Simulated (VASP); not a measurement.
Here is a VASP 6.6.1 calculation.

The input POSCAR:

```
MgI2
1.0
    4.1400000000      0.0000000000      0.0000000000
   -2.0700000000      3.5853450000      0.0000000000
    0.0000000000      0.0000000000      6.8800000000
Mg I
1 2
Direct
    0.0000000000      0.0000000000      0.0000000000
    0.3333333333      0.6666666667      0.2500000000
    0.6666666667      0.3333333333      0.7500000000
```

INCAR.step1

```
SYSTEM = MgI2
PREC = Accurate
ENCUT = 520
EDIFF = 1E-5
ISMEAR = 0
SIGMA = 0.01
LREAL = .False.
LASPH = .True.
NELM = 120
ALGO = Normal
ISIF = 2
LWAVE = .True.
LCHARG = .False.
NBANDS = 15
GGA = PE
GGA_COMPAT = .False.
```

The input INCAR.step2:

```
SYSTEM = MgI2
PREC = Accurate
ENCUT = 520
EDIFF = 1E-6
ISMEAR = 0
SIGMA = 0.01
LREAL = .False.
LASPH = .True.
NELM = 120
ALGO = Normal
ISIF = 2
LWAVE = .False.
LCHARG = .False.
GGA = B3
LHFCALC = .True.
AEXX = 0.2
AGGAX = 0.72
AGGAC = 0.81
ALDAC = 0.19
PRECFOCK = Normal
NBANDS = 15
ISTART = 1
GGA_COMPAT = .False.
```

Contents of KPOINTS:

```
regular mesh
0
Gamma
  3 3 2
  0 0 0
```

Potentials or basis: VASP PAW PBE potentials, release 64 (Mg, I).

Launch:

```sh
$ cat potpaw_PBE.64/Mg/POTCAR potpaw_PBE.64/I/POTCAR > POTCAR
$ cp INCAR.step1 INCAR
$ mpirun -np 1 vasp_std > vasp.out
$ cp INCAR.step2 INCAR
$ mpirun -np 1 vasp_std > vasp.out
```

Problem. What does it give for the pressure?

Solution. 1.9 GPa.

Problem. Predict the band gap on the k mesh.

Solution. 5.10 eV.

Problem. Predict the largest force.

Solution. 0.318 eV/Å.

Stress tensor (GPa, compression positive):
```
2.60 0.00 0.00
0.00 2.60 0.00
0.00 0.00 0.44
```

Caveat: the k points lie up to 0.58 Å⁻¹ apart; the PAW data sets were made with another functional, which shifts forces and pressure a little; spin-orbit coupling is left out, which moves the levels of the heavy elements; this functional lacks dispersion, which binds layers or chains, so the pressure and a relaxed spacing across them are unreliable. A k mesh can miss the band edges.

The B3LYP single point behind this (3 atoms in its input) took 2.7 min of wall time on one MPI rank of Intel Xeon 8481C. The host was shared, so the time is rough.
